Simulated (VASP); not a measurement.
TiTe2:

```
Ti Te
1.0
     3.76240    0.00000    0.00000
    -1.88120    3.25833    0.00000
     0.00000    0.00000    6.54854
Ti Te
1 2
Direct
  0.00000 0.00000 0.00000
  0.33333 0.66667 0.26227
  0.66667 0.33333 0.73773
```

Base run:

| Property | Result |
| --- | --- |
| Program | VASP 6.6.1 |
| Functional | PBE |
| Dispersion | D4 |
| Potentials or basis | VASP PAW PBE potentials, release 64 (Ti_sv, Te) |
| Cutoff | 500 eV |
| k mesh | 8 × 8 × 4 |
| Occupations | gaussian, width 0.05 eV |
| Spin | no spin polarisation |
| Hubbard terms | Ti d U = 2.0 eV |

Its results: band gap on the k mesh zero (bands 12 and 13 overlap by 0.69 eV); pressure -0.1 GPa; largest force 0.065 eV/Å.

The run is repeated on the same cell with these changes: dispersion from D4 to none; hubbard terms from Ti d U = 2.0 eV to none. What comes out?

Band gap on the k mesh zero (bands 12 and 13 overlap by 0.69 eV); pressure 0.9 GPa; largest force 0.008 eV/Å.

Several settings changed at once.

Caveats: spin-orbit coupling is left out, which moves the levels of the heavy elements; U without spin polarisation on a metal has little footing (at least some runs); the U is typed as a test and isn't derived for this compound (at least some runs); this functional lacks dispersion, which binds layers or chains, so the pressure and a relaxed spacing across them are unreliable (at least some runs).

Wall time of the runs with 3 atoms in the input: PBE single point, 56 s on one MPI rank of Intel Xeon 8481C; PBE+D4+U single point, 59 s on one MPI rank of Intel Xeon (Emerald Rapids). Launch command: `mpirun -np 1 vasp_std > vasp.out`. The times give a sense of scale, and aren't a controlled comparison. The hosts were shared, so the times are rough.
